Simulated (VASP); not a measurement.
A run of VASP 6.6.1 is set up as follows.

INCAR

```
ALGO = Normal
EDIFF = 1E-7
ENCUT = 520
GGA = PE
ISIF = 2
ISMEAR = 0
LASPH = True
LCHARG = False
LREAL = False
LWAVE = False
NBANDS = 31
NELM = 100
PREC = Accurate
SIGMA = 0.02
```

The input KPOINTS:

```
k-points
0
Gamma
  8 8 4
```

The input POSCAR:

```
Mg3CdS4
1.0
    3.7522800000      0.0000000000      0.0000000000
    0.0000000000      3.7522800000      0.0000000000
    0.0000000000      0.0000000000     10.6323821000
Mg Cd S
3 1 4
Direct
    0.0000000000      0.0000000000      0.7456080000
    0.0000000000      0.0000000000      0.2543920000
    0.5000000000      0.5000000000      0.5000000000
    0.5000000000      0.5000000000      0.0000000000
    0.0000000000      0.0000000000      0.0000000000
    0.5000000000      0.5000000000      0.2568390000
    0.0000000000      0.0000000000      0.5000000000
    0.5000000000      0.5000000000      0.7431610000
```

Potentials or basis: VASP PAW PBE potentials, release 64 (Mg, Cd, S).

Launch:

```bash
$ cat potpaw_PBE.64/Mg/POTCAR potpaw_PBE.64/Cd/POTCAR potpaw_PBE.64/S/POTCAR > POTCAR
$ mpirun -np 1 vasp_std > vasp.out
```

Problem. Predict the pressure.

Solution. -0.1 GPa.

Problem. Predict the largest force.

Solution. 0.025 eV/Å.

Forces on the atoms (eV/Å):
```
Mg   0.000  0.000 -0.006
Mg   0.000  0.000  0.006
Mg   0.000  0.000  0.000
Cd   0.000  0.000  0.000
S    0.000  0.000  0.000
S    0.000  0.000  0.025
S    0.000  0.000  0.000
S    0.000  0.000 -0.025
```

Time and hardware: a run of the PBE single point behind this (8 atoms in its input) took 87 s (wall time) on one MPI rank of AMD EPYC 9R45 (Zen 5). The host was shared with other jobs.
